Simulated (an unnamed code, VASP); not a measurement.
## Ga3IrRu in VASP and in the unnamed code

```xyz
5
Lattice="4.2495 0.0000 0.0000 -2.1248 3.6802 0.0000 0.0000 0.0000 5.7023" Properties=species:S:1:pos:R:3 pbc="T T T"
Ga    2.1248    0.0000    0.0000
Ga   -1.0624    1.8401    0.0000
Ga    1.0624    1.8401    0.0000
Ru    0.0000    0.0000    2.8511
Ir    0.0000    0.0000    0.0000
```

Alike in both runs: task relaxation of cell and atoms; functional PBE; k mesh 6 × 6 × 4; occupations gaussian, width 0.1 eV; no spin polarisation.

|  | VASP | unnamed code |
| --- | --- | --- |
| version | VASP 6.6.1 | unnamed code |
| potentials or method | VASP PAW PBE potentials, release 64 (Ga_d, Ru_pv, Ir), cutoff 600 eV | scalar-relativistic, plane waves, PAW |
| valence electrons in the cell | 62 | 72 |

VASP gave:

```
gap on the k mesh at the Fermi level, each at its own relaxed structure (eV) : none
relaxed volume (Å³/atom)                                                     : 22.02
relaxed cell length with the largest relative difference (Å)                 : 4.793
```

Q: Which values does the unnamed code return?

A: gap on the k mesh at the Fermi level, each at its own relaxed structure (eV): none; relaxed volume (Å³/atom): 22.02; relaxed cell length with the largest relative difference (Å): 4.790.

A gap of «none» marks a metal or a gap that the smearing closes. VASP's potentials hold 62 valence electrons a cell and the unnamed code's 72, so a difference there can come from the potentials and not from the codes.

Neither program's run includes spin-orbit coupling. Noted on VASP's run: the volume moved by over 15 %.

How long it took:

|  | VASP | unnamed code |
| --- | --- | --- |
| wall time | not given | 86 s |
| run on | 1 core | 1 thread |
| processor | Intel Xeon 8259CL | Arm Neoverse V1 |
| launch command | `mpirun -np 1 vasp_std > vasp.out` | `dft run input.yaml --threads 1 --pin off --max-ram 2560MiB --backend cpu --events-out ev --progress --plain --runs-dir out` |

Each time is that of a single run on a host shared with other jobs, which can slow it. The unnamed code's time covers its whole relaxation, of 11 steps. The unnamed code was a development build. These times show the scale of the cost.
